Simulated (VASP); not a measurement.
A run of VASP 6.6.1 is set up as follows.

Contents of INCAR:

```
SYSTEM = SrCl2
PREC     = Accurate       ! precision mode
ENCUT    = 520            ! plane-wave cutoff, eV
EDIFF    = 1E-6           ! SCF threshold, eV
ISMEAR   = 0              ! smearing method
SIGMA    = 0.01           ! smearing width, eV
LREAL    = .False.        ! projectors in reciprocal space
LASPH    = .True.         ! aspherical terms in the spheres
NELM     = 60             ! most SCF steps
ALGO     = Normal         ! electronic algorithm
ISIF     = 2              ! what is computed and relaxed
LWAVE    = .False.        ! write WAVECAR
LCHARG   = .True.         ! write CHGCAR
GGA      = PE             ! functional
LELF     = .True.         ! ELF
LVHAR    = .True.       
NBANDS   = 19             ! bands
```

Contents of KPOINTS:

```
regular mesh
0
Gamma
  6 6 6
  0 0 0
```

File POSCAR:

```
SrCl2
1.0
    0.0000000000      3.4976509436      3.4976509436
    3.4976509436      0.0000000000      3.4976509436
    3.4976509436      3.4976509436      0.0000000000
Sr Cl
1 2
Direct
    0.0000000000      0.0000000000      0.0000000000
    0.2500000000      0.2500000000      0.2500000000
    0.7500000000      0.7500000000      0.7500000000
```

Potentials or basis: VASP PAW PBE potentials, release 64 (Sr_sv, Cl).

Run with:

```bash
$ cat potpaw_PBE.64/Sr_sv/POTCAR potpaw_PBE.64/Cl/POTCAR > POTCAR
$ mpirun -np 1 vasp_std > vasp.out
```

(1) Predict the band gap on the k mesh.

(2) What does it give for the pressure?

Results:

(1) 5.31 eV (least direct gap 5.51 eV).

(2) 0.8 GPa.

The PBE single point behind this (3 atoms in its input) took 42 s of wall time on one MPI rank of Intel Xeon Platinum 8375C (Ice Lake). The host was shared with other jobs, which can slow a run.
